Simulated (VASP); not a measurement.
# AlO3 (P1) in VASP: further runs

AlO3 is run at these levels: PBE+D3(BJ); tasks: single point, molecular dynamics.

Everything below comes from runs of VASP 6.6.1. Logs are shortened: lines on timing, memory, paths and dates and some standing lists are left out, and cuts for length are marked.

## (1) The cell of the first run

The typed cell holds 16 atoms: a = 5.474 Å, b = 6.174 Å, c = 3.620 Å, α = 86.99°, β = 94.04°, γ = 87.72°.

## (2) Single point, PBE+D3(BJ)

File INCAR:

```
SYSTEM = AlO3
ALGO = Normal
EDIFF = 1E-6
ENCUT = 520
GGA = PE
ISIF = 2
ISMEAR = 1
IVDW = 12
LASPH = .TRUE.
LCHARG = .FALSE.
LREAL = Auto
LWAVE = .FALSE.
NBANDS = 56
NELM = 100
PREC = Accurate
SIGMA = 0.15
```

File KPOINTS:

```
k-points
0
G
  3 3 4
  0 0 0
```

File POSCAR:

```
AlO3
1.0
    5.4695350000      0.1149690000     -0.1945180000
    0.1216160000      6.1706080000      0.1592140000
   -0.1285230000      0.0994470000      3.6160860000
O Al
12 4
Direct
    0.0006491627      0.2630604514      0.9833724549
    0.4744005954      0.7100661986      0.3847021269
    0.5227616608      0.2647258427      0.5562280577
    0.9852296099      0.7914816169      0.1152607928
    0.2186800851     -0.0106772047      0.4388308722
    0.4107327281      0.9829431525      0.8715455323
    0.6159972836      0.4618992444      0.0847711402
    0.8291304861      0.5399436813      0.6573843129
    0.7872510938      0.9828962138      0.6204439470
    0.6482427145      0.0428757348      0.0952249087
    0.2755711641      0.5489706622      0.9597483956
    0.1734730984      0.4318915387      0.3812944329
    0.3633704132      0.2458030879      0.0711450981
    0.0982389611      0.7397399126      0.6228196165
    0.8442548764      0.2792399046      0.4408365475
    0.6642162726      0.7602872913      0.9385187853
```

Potentials or basis: VASP PAW PBE potentials, release 64 (O, Al).

Run with:

```sh
> cat potpaw_PBE.64/O/POTCAR potpaw_PBE.64/Al/POTCAR > POTCAR
> mpirun -np 1 vasp_std > vasp.out
```

OUTCAR:

```text
SYSTEM = AlO3
   EDIFF = 1E-6
   ENCUT = 520
   GGA = PE
   ISIF = 2
   ISMEAR = 1
   IVDW = 12
   LASPH = .TRUE.
   LREAL = Auto
   NELM = 100
   PREC = Accurate
 IVDW          = 12

 ion  position               nearest neighbor table
   1  0.001  0.263  0.983-  15 1.92  13 1.99  15 2.08
   2  0.474  0.710  0.385-  16 2.00  16 2.23  14 2.29
   3  0.523  0.265  0.556-  15 1.84  13 1.92  13 2.11
   4  0.985  0.791  0.115-  16 1.85  14 1.90  14 1.97
   5  0.219  0.989  0.439-  14 1.81   6 1.82  13 2.22
   6  0.411  0.983  0.872-  10 1.55   5 1.82  13 1.83  16 1.91  14 2.47
   7  0.616  0.462  0.085-  16 1.92  11 1.93  13 1.96  15 2.00
   8  0.829  0.540  0.657-  15 1.83  14 1.97  16 1.97
   9  0.787  0.983  0.620-  16 1.92  15 1.95  14 2.22
  10  0.648  0.043  0.095-   6 1.55  16 1.86  13 1.96  15 2.23
  11  0.276  0.549  0.960-  12 1.79  14 1.85  13 1.93   7 1.93  16 2.54
  12  0.173  0.432  0.381-  11 1.79  13 1.97  15 2.09  14 2.17
  13  0.363  0.246  0.071-   6 1.83   3 1.92  11 1.93  10 1.96   7 1.96  12 1.97   1 1.99   3 2.11
                             5 2.22  15 2.89  15 3.23
  14  0.098  0.740  0.623-   5 1.81  11 1.85   4 1.90   4 1.97   8 1.97  12 2.17   9 2.22   2 2.29
                             6 2.47  16 2.71  16 3.24  15 3.29  16 3.30
  15  0.844  0.279  0.441-   8 1.83   3 1.84   1 1.92   9 1.95   7 2.00   1 2.08  12 2.09  10 2.23
                            13 2.89  13 3.23  14 3.29
  16  0.664  0.760  0.939-   4 1.85  10 1.86   6 1.91   9 1.92   7 1.92   8 1.97   2 2.00   2 2.23
                            11 2.54  14 2.71  14 3.24  14 3.30

  LATTYP: Found a triclinic cell.
 ALAT       =     3.6197356018
 B/A-ratio  =     2.0219476055
 C/A-ratio  =     1.5123204675
 COS(alpha) =     0.0012799117
 COS(beta)  =     0.0703966921
 COS(gamma) =     0.5388775643

  Lattice vectors:

 A1 = (  -0.1285230000,   0.0994470000,   3.6160860000)
 A2 = (  -0.0069070000,   6.2700550000,   3.7753000000)
 A3 = (  -5.4695350000,  -0.1149690000,   0.1945180000)

Analysis of symmetry for initial positions (statically):
=====================================================================
 Subroutine PRICEL returns:
 Original cell was already a primitive cell.

 Routine SETGRP: Setting up the symmetry group for a
 triclinic supercell.

 Subroutine GETGRP returns: Found  1 space group operations
 (whereof  1 operations were pure point group operations)
 out of a pool of  2 trial point group operations.

The static configuration has the point symmetry C_1 .

Analysis of symmetry for dynamics (positions and initial velocities):
=====================================================================
 Subroutine PRICEL returns:
 Original cell was already a primitive cell.

 Routine SETGRP: Setting up the symmetry group for a
 triclinic supercell.

 Subroutine GETGRP returns: Found  1 space group operations
 (whereof  1 operations were pure point group operations)
 out of a pool of  2 trial point group operations.

The dynamic configuration has the point symmetry C_1 .

 Subroutine INISYM returns: Found  1 space group operations
 (whereof  1 operations are pure point group operations),
 and found     1 'primitive' translations

----------------------------------------------------------------------------------------

                                     Primitive cell

  volume of cell :     121.7481

  direct lattice vectors                    reciprocal lattice vectors
     5.469535000  0.114969000 -0.194518000     0.183145555 -0.003780237  0.006613324
     0.121616000  6.170608000  0.159214000    -0.003573626  0.162247423 -0.004589026
    -0.128523000  0.099447000  3.616086000     0.010009186 -0.007347000  0.277099894

  length of vectors
     5.474200237  6.173859623  3.619735602     0.183303902  0.162351644  0.277377926

  position of ions in fractional coordinates (direct lattice)
     0.000649163  0.263060451  0.983372455
     0.474400595  0.710066199  0.384702127
     0.522761661  0.264725843  0.556228058
     0.985229610  0.791481617  0.115260793
     0.218680085  0.989322795  0.438830872
     0.410732728  0.982943152  0.871545532
[... 8 lines left out ...]
     0.844254876  0.279239905  0.440836547
     0.664216273  0.760287291  0.938518785

  ion indices of the primitive-cell ions
   primitive index   ion index
                 1           1
                 2           2
                 3           3
                 4           4
                 5           5
                 6           6
[... 8 lines left out ...]
                15          15
                16          16

----------------------------------------------------------------------------------------

 KPOINTS: k-points

Automatic generation of k-mesh.
 Grid dimensions read from file:
 generate k-points for:    3    3    4

 Generating k-lattice:

  Cartesian coordinates                     Fractional coordinates (reciprocal lattice)
     0.061048518 -0.001260079  0.002204441     0.333333333 -0.000000000  0.000000000
    -0.001191209  0.054082474 -0.001529675    -0.000000000  0.333333333  0.000000000
     0.002502297 -0.001836750  0.069274974     0.000000000 -0.000000000  0.250000000

  Length of vectors
     0.061101301  0.054117215  0.069344481

  Shift w.r.t. Gamma in fractional coordinates (k-lattice)
     0.000000000  0.000000000  0.000000000

 Subroutine IBZKPT returns following result:
 ===========================================

 Found     19 irreducible k-points:

 Following reciprocal coordinates:
            Coordinates               Weight
  0.000000  0.000000  0.000000      1.000000
  0.333333  0.000000  0.000000      2.000000
 -0.000000  0.333333 -0.000000      2.000000
  0.333333  0.333333 -0.000000      2.000000
 -0.333333  0.333333  0.000000      2.000000
  0.000000  0.000000  0.250000      2.000000
[... 11 lines left out ...]
  0.333333  0.333333  0.500000      2.000000
 -0.333333  0.333333  0.500000      2.000000
   k-points           NKPTS =     19   k-points in BZ     NKDIM =     19   number of bands    NBANDS=     56
   number of dos      NEDOS =    301   number of ions     NIONS =     16
   total plane-waves  NPLWV =  56448
   dimension x,y,z NGX =    42 NGY =   48 NGZ =   28
   dimension x,y,z NGXF=    84 NGYF=   96 NGZF=   56
   ions per type =              12   4
   NGX,Y,Z   is equivalent  to a cutoff of  12.75, 12.93, 12.86 a.u.
   NGXF,Y,Z  is equivalent  to a cutoff of  25.51, 25.85, 25.72 a.u.
 SYSTEM =  AlO3
   PREC   = accura    normal or accurate (medium, high low for compatibility)
   ISTART =      0    job   : 0-new  1-cont  2-samecut
   ICHARG =      2    charge: 1-file 2-atom 10-const
   ISPIN  =      1    spin polarized calculation?
   LNONCOLLINEAR =      F non collinear calculations
   LSORBIT =      F    spin-orbit coupling
   LASPH  =      T    aspherical Exc in radial PAW
   ENCUT  =  520.0 eV  38.22 Ry    6.18 a.u.  10.18 11.48  6.73*2*pi/ulx,y,z
   NELM   =    100;   NELMIN=  2; NELMDL= -5     # of ELM steps
   EDIFF  = 0.1E-05   stopping-criterion for ELM
   LREAL  =      T    real-space projection
   EDIFFG = 0.1E-04   stopping-criterion for IOM
   NSW    =      0    number of steps for IOM
[... 5 lines left out ...]
   TEBEG  =    0.0;   TEEND  =   0.0 temperature during run
   PSTRESS=    0.0 pullay stress
   NELECT =      84.0000    total number of electrons
   NUPDOWN=      -1.0000    fix difference up-down
   EMIN   =  10.00;   EMAX   =-10.00  energy-range for DOS
   EFERMI =   0.00;   METHOD = LEGACY
   ISMEAR =     1;   SIGMA  =   0.15  broadening in eV -4-tet -1-fermi 0-gaus
   EFERMI_NEDOS =   21; number of points for ismear=-14 and -15
   IALGO  =     38    algorithm
   IMIX   =      4    mixing-type and parameters
     AMIX     =   0.40;   BMIX     =  1.00
     AMIX_MAG =   1.60;   BMIX_MAG =  1.00
  volume/ion in A,a.u.               =       7.61        51.35
  Fermi-wavevector in a.u.,A,eV,Ry     =   1.446596  2.733670 28.472093  2.092640
  Thomas-Fermi vector in A             =   2.564647
   LORBIT       =      0    0 simple, 1 ext, 2 COOP (PROOUT), +10 PAW based schemes
   GGA     = PE    functional components
   LHFCALC =     F    Hartree Fock is set to
   AEXX    =    0.0000 exact exchange contribution
   IVDW    =    12    specifies the selected vdW correction
   LEPSILON=     F    determine dielectric tensor
   LRPA    =     F    only Hartree local field effects (RPA)
 non-spin polarized calculation
 Methfessel and Paxton  Order N= 1 SIGMA  =   0.15
  energy-cutoff  :      520.00
  volume of cell :      121.75
 maximum number of plane-waves:      3288
 NGX is ok and might be reduce to    42
   NGX = 21   NGY = 23   NGZ = 13

 number of electron      83.9999994 magnetization

 Free energy of the ion-electron system (eV)
  ---------------------------------------------------
  ext. energy  EPLUGINS =         0.00000000
  ---------------------------------------------------
  free energy    TOTEN  =       -82.64171006 eV

  energy without entropy =      -82.64200586  energy(sigma->0) =      -82.64180866

 E-fermi :   6.7513     XC(G=0): -12.2716

 val. band max:        6.7372534575   @ k =   0.3333   0.3333   0.5000
 cond. band min:       6.7648057416   @ k =  -0.0000   0.3333  -0.0000
 fundamental gap:      0.0275522841
 Fermi energy:         6.7513465637

 k-point     1 :       0.0000    0.0000    0.0000
  band No.  band energies     occupation
      1     -16.4665      2.00000
      2     -14.7151      2.00000
      3     -12.5994      2.00000
      4     -12.1617      2.00000
      5     -12.0724      2.00000
      6     -11.6316      2.00000
[... 46 lines left out ...]
     53      17.7112      0.00000
     54      17.9264      0.00000

 k-point     2 :       0.3333    0.0000    0.0000
  band No.  band energies     occupation
      1     -16.3989      2.00000
      2     -14.5727      2.00000
      3     -13.4473      2.00000
      4     -12.5386      2.00000
      5     -11.5060      2.00000
      6     -11.2557      2.00000
[... 46 lines left out ...]
     53      17.1399      0.00000
     54      18.0066      0.00000

 k-point     3 :      -0.0000    0.3333   -0.0000
  band No.  band energies     occupation
      1     -16.4152      2.00000
      2     -14.8337      2.00000
      3     -12.5923      2.00000
      4     -12.2473      2.00000
      5     -12.0449      2.00000
      6     -11.6285      2.00000
[... 46 lines left out ...]
     53      17.7678      0.00000
     54      17.8674      0.00000
[... 799 lines left out ...]
 k-point    18 :       0.3333    0.3333    0.5000
  band No.  band energies     occupation
      1     -15.8945      2.00000
      2     -13.8403      2.00000
      3     -12.4985      2.00000
      4     -12.3538      2.00000
      5     -11.9860      2.00000
      6     -11.7337      2.00000
[... 46 lines left out ...]
     53      17.6109      0.00000
     54      18.0474      0.00000

 k-point    19 :      -0.3333    0.3333    0.5000
  band No.  band energies     occupation
      1     -15.8945      2.00000
      2     -13.8375      2.00000
      3     -12.4410      2.00000
      4     -12.3429      2.00000
      5     -12.1099      2.00000
      6     -11.8023      2.00000
[... 46 lines left out ...]
     53      17.7022      0.00000
     54      17.9625      0.00000
 [bands above 54 left out]

------------------------ aborting loop because EDIFF is reached ----------------------------------------

 Edisp (eV)   -2.98631

 E8    (eV) :    -1.0246

  FORCE on cell =-STRESS in cart. coord.  units (eV):
  Direction    XX          YY          ZZ          XY          YZ          ZX
  --------------------------------------------------------------------------------------
  -------------------------------------------------------------------------------------
  Total      29.43091    21.16603    15.07539    -1.25376     4.19488     4.21808
  in kB     387.30428   278.54028   198.38883   -16.49916    55.20373    55.50896
  external pressure =      288.08 kB  Pullay stress =        0.00 kB

 VOLUME and BASIS-vectors are now :
 -----------------------------------------------------------------------------
  energy-cutoff  :      520.00
  volume of cell :      121.75
      direct lattice vectors                 reciprocal lattice vectors
     5.469535000  0.114969000 -0.194518000     0.183145555 -0.003780237  0.006613324
     0.121616000  6.170608000  0.159214000    -0.003573626  0.162247423 -0.004589026
    -0.128523000  0.099447000  3.616086000     0.010009186 -0.007347000  0.277099894

 POSITION                                       TOTAL-FORCE (eV/Angst)
 -----------------------------------------------------------------------------------
     -0.09084      1.72111      3.59772         0.288632     -2.190348     -0.670233
      2.63166      4.47434      1.41189         0.678455      0.469917      1.183689
      2.81997      1.74894      1.95183        -0.767884      0.349717     -0.263845
      5.47019      5.00866      0.35116        -0.163962     -1.116926     -0.181442
      1.26000      6.17350      1.70183         0.509705      0.296738      0.956920
      2.25404      6.19925      3.22819        -2.834382     -0.720164     -0.782087
[... 8 lines left out ...]
      4.59498      1.86398      1.47434         0.641221     -0.266668      0.612438
      3.60480      4.86113      3.38561        -0.354078     -1.494009      0.002321
 -----------------------------------------------------------------------------------
    total drift:                               -0.004177     -0.007487     -0.003216

  FREE ENERGIE OF THE ION-ELECTRON SYSTEM (eV)
  ---------------------------------------------------
  free  energy   TOTEN  =       -85.6280154743 eV

  energy  without entropy=      -85.6283112734  energy(sigma->0) =      -85.62811407
```

Wall time 4.4 min (1 thread of Intel Xeon Platinum 8488C (Sapphire Rapids), shared host); peak memory 0.26 GiB.

Results:

```yaml
Free_energy: -85.6280 eV
Pressure: 28.8 GPa
Largest_force: 3.027 eV/Å
Band_gap_on_the_k_mesh: zero (band 42 reaches 6.80 eV, above the bottom of band 43 at 6.72 eV)
Dispersion_energy_per_atom: -0.187 eV
```

Forces on the atoms (eV/Å):
```
O    0.289 -2.190 -0.670
O    0.678  0.470  1.184
O   -0.768  0.350 -0.264
O   -0.164 -1.117 -0.181
O    0.510  0.297  0.957
O   -2.834 -0.720 -0.782
O    2.279  0.717  0.624
O    0.198  2.359 -0.460
O    1.717  0.489 -2.433
O    1.210  0.026  2.221
O   -1.148 -0.984 -1.027
O   -0.222  1.528  0.784
Al  -1.168  0.776  0.356
Al  -0.864 -0.238 -0.922
Al   0.641 -0.267  0.612
Al  -0.354 -1.494  0.002
```

Stress tensor (GPa, compression positive):
```
38.73 -1.65  5.55
-1.65 27.85  5.52
 5.55  5.52 19.84
```

Levels at points of the mesh, in eV from the Fermi level:
```
           k point  band 39  band 40  band 41  band 42  band 43  band 44  band 45  band 46
(0.00, 0.00, 0.00)    -0.77    -0.77    -0.41     0.02     0.22     0.44     0.61     0.91
(0.00, 0.00, 0.50)    -0.68    -0.55    -0.27    -0.21    -0.03     0.29     0.40     0.51
```

Caveat: the k points lie up to 0.44 Å⁻¹ apart; pairwise dispersion overbinds metals, which lowers pressure and volume; forces of over 1 eV/Å act on the atoms, so gaps and moduli don't describe the material at rest.

## (3) Single point, PBE+D3(BJ)

File INCAR:

```
SYSTEM = AlO3
ALGO     = Normal         ! electronic algorithm
EDIFF    = 1E-7           ! SCF threshold, eV
ENCUT    = 520            ! plane-wave cutoff, eV
GGA      = PE             ! functional
ISIF     = 2              ! what is computed and relaxed
ISMEAR   = 1              ! smearing method
IVDW     = 12             ! dispersion correction
LASPH    = .TRUE.         ! aspherical terms in the spheres
LCHARG   = .FALSE.        ! write CHGCAR
LREAL    = Auto         
LWAVE    = .FALSE.        ! write WAVECAR
NBANDS   = 56             ! bands
NELM     = 100            ! most SCF steps
PREC     = Accurate       ! precision mode
SIGMA    = 0.15           ! smearing width, eV
```

KPOINTS is that of step 2.

File POSCAR:

```
AlO3
1.0
    5.4695350000      0.1149690000     -0.1945180000
    0.1216160000      6.1706080000      0.1592140000
   -0.1285230000      0.0994470000      3.6160860000
O Al
12 4
Direct
   -0.0070009704      0.2174839073      0.9938958040
    0.4779497421      0.6766573673      0.3933475315
    0.5219057303      0.2822825262      0.5664646053
    1.0440566238      0.7918666204      0.1360760099
    0.2670335405     -0.0390868101      0.4874436055
    0.3529121456      1.0032205514      0.8621103060
    0.6218107630      0.5342399260      0.1093333816
    0.8096785404      0.5556190019      0.6580088877
    0.8112036645      1.0055844918      0.5448129788
    0.6614346740     -0.0078619454      0.1442929404
    0.2225721698      0.5044764686      0.9479679346
    0.1571878707      0.4829328338      0.2992454278
    0.3093861253      0.2449020215      0.0505376089
    0.1252700644      0.7457044046      0.6584236938
    0.8637727982      0.2735062058      0.4836276958
    0.6724667142      0.7625363023      0.8841751622
```

Potentials or basis: VASP PAW PBE potentials, release 64 (O, Al).

Run with:

```sh
> cat potpaw_PBE.64/O/POTCAR potpaw_PBE.64/Al/POTCAR > POTCAR
> mpirun -np 1 vasp_std > vasp.out
```

Run time: 4.6 min. Hardware: 1 thread of Intel Xeon Platinum 8488C (Sapphire Rapids), shared host; peak memory 0.27 GiB.

The run converged. Its results:

```
Free energy                : -85.4259 eV
Pressure                   : 42.7 GPa
Largest force              : 5.022 eV/Å
Band gap on the k mesh     : zero (band 42 reaches 6.99 eV, above the bottom of band 43 at 6.88 eV)
Dispersion energy per atom : -0.187 eV
```

Forces in eV/Å, atoms in the order of the input:
```
O   -2.064 -0.858 -0.290
O    0.734  0.450  0.629
O   -1.341 -0.203 -0.703
O   -2.916  1.034 -1.807
O    0.752  4.081 -0.088
O    0.859 -4.130 -1.673
O   -1.648 -2.580  2.770
O    4.722 -0.219 -0.617
O   -1.151 -4.779 -0.735
O    1.125  2.335  3.225
O    1.043  2.228 -2.571
O   -0.980 -0.356  2.685
Al   4.151 -1.721  2.243
Al  -3.095 -2.106 -0.909
Al  -1.419  3.202 -0.015
Al   1.227  3.621 -2.142
```

Stress tensor (GPa, compression positive):
```
43.71  2.72  0.37
 2.72 67.59  0.48
 0.37  0.48 16.89
```

Levels at points of the mesh, in eV from the Fermi level:
```tsv
k point	band 39	band 40	band 41	band 42	band 43	band 44	band 45	band 46
(0.00, 0.00, 0.00)	-0.77	-0.62	-0.44	-0.12	0.03	0.35	2.72	2.79
(0.00, 0.00, 0.50)	-0.54	-0.46	-0.24	-0.04	0.13	0.27	2.38	2.55
```

Caveat: the k points lie up to 0.44 Å⁻¹ apart; pairwise dispersion overbinds metals, which lowers pressure and volume; forces of over 1 eV/Å act on the atoms, so gaps and moduli don't describe the material at rest.

(Part 1 of 2 ends here.)
